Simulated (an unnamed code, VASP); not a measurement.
## One calculation of WAu, two programs

```xyz
2
Lattice="3.2318 0.0000 0.0000 0.0000 3.2318 0.0000 0.0000 0.0000 3.2318" Properties=species:S:1:pos:R:3 pbc="T T T"
W     0.0000    0.0000    0.0000
Au    1.6159    1.6159    1.6159
```

Alike in both runs: functional PBE; k mesh 18 × 18 × 18; occupations gaussian, width 0.1 eV; no spin polarisation.

The unnamed code relaxed the structure, and its values are those at the end. VASP's run is a single point on that final structure, the one shown.

|  | VASP | unnamed code |
| --- | --- | --- |
| version | VASP 6.6.1 | unnamed code |
| potentials or method | VASP PAW PBE potentials, release 64 (W_sv, Au) | scalar-relativistic, plane waves, PAW |
| plane-wave cutoff (eV) | 520 | 420 |
| valence electrons in the cell | 25 | 33 |

The unnamed code gave:

```
gap on the k mesh at the Fermi level (eV) : none
pressure (GPa)                            : 0.0
```

What did VASP give for the same quantities?

gap on the k mesh at the Fermi level (eV): none; pressure (GPa): -0.1.

A gap of «none» marks a metal or a gap that the smearing closes. The functional is the same, so the differences come from potentials, cutoffs and numerics. VASP's potentials hold 25 valence electrons a cell and the unnamed code's 33, so a difference there can come from the potentials and not from the codes.

Neither program's run includes spin-orbit coupling.

Time and hardware:

- unnamed code: 29 s of wall time on 1 thread of an Arm Neoverse V2, started by `dft run input.yaml --threads 1 --pin off --max-ram 2560MiB --backend cpu --events-out ev --progress --plain --runs-dir out`.

Each time is that of a single run on a host shared with other jobs, which can slow it. The unnamed code's time covers its whole relaxation, of 4 steps. The unnamed code was a development build.
